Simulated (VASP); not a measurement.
Here is a VASP 6.6.1 calculation.

File INCAR:

```
SYSTEM = HfN
ALGO = Normal ; EDIFF = 1E-7
EDIFFG = -0.05 ; ENCUT = 600
GGA = CA ; GGA_COMPAT = .False.
IBRION = 2 ; ISIF = 3
ISMEAR = 0 ; LASPH = .True.
LCHARG = .False. ; LREAL = .False.
LWAVE = .False. ; NELM = 120
NELMIN = 4 ; NSW = 100
PREC = Accurate ; SIGMA = 0.1
```

KPOINTS

```
k-points
0
Gamma
  8 8 8
  0 0 0
```

File POSCAR:

```
HfN
1.0
    0.0000000000      2.2558601200      2.2558601200
    2.2558601200      0.0000000000      2.2558601200
    2.2558601200      2.2558601200      0.0000000000
Hf N
1 1
Direct
    0.0000000000      0.0000000000      0.0000000000
    0.5000000000      0.5000000000      0.5000000000
```

Potentials or basis: VASP PAW LDA potentials, release 64 (Hf_pv, N).

The run is started by

```bash
$ cat potpaw_LDA.64/Hf_pv/POTCAR potpaw_LDA.64/N/POTCAR > POTCAR
$ mpirun -np 1 vasp_std > vasp.out
```

(1) Estimate the space group after relaxing (to 0.1 Å).

(2) Predict the relaxed volume.

(3) What does it give for the relaxed cell?

(4) What does it give for the band gap on the k mesh?

Results:

(1) Fm-3m (No. 225).

(2) 11.12 Å³/atom.

(3) a = 3.157 Å, b = 3.157 Å, c = 3.157 Å, α = 60.00°, β = 60.00°, γ = 60.00°.

(4) zero (an odd number of electrons rules out a gap without spin polarisation).

Caveat: spin-orbit coupling is left out, which moves the levels of the heavy elements; an odd number of electrons without spin polarisation forces a metal; a magnetic or distorted state may lie lower.

Timing: the LDA cell relaxation behind this (2 atoms in its input) took 29 s on one MPI rank of Intel Xeon 8481C. The host was shared with other jobs.
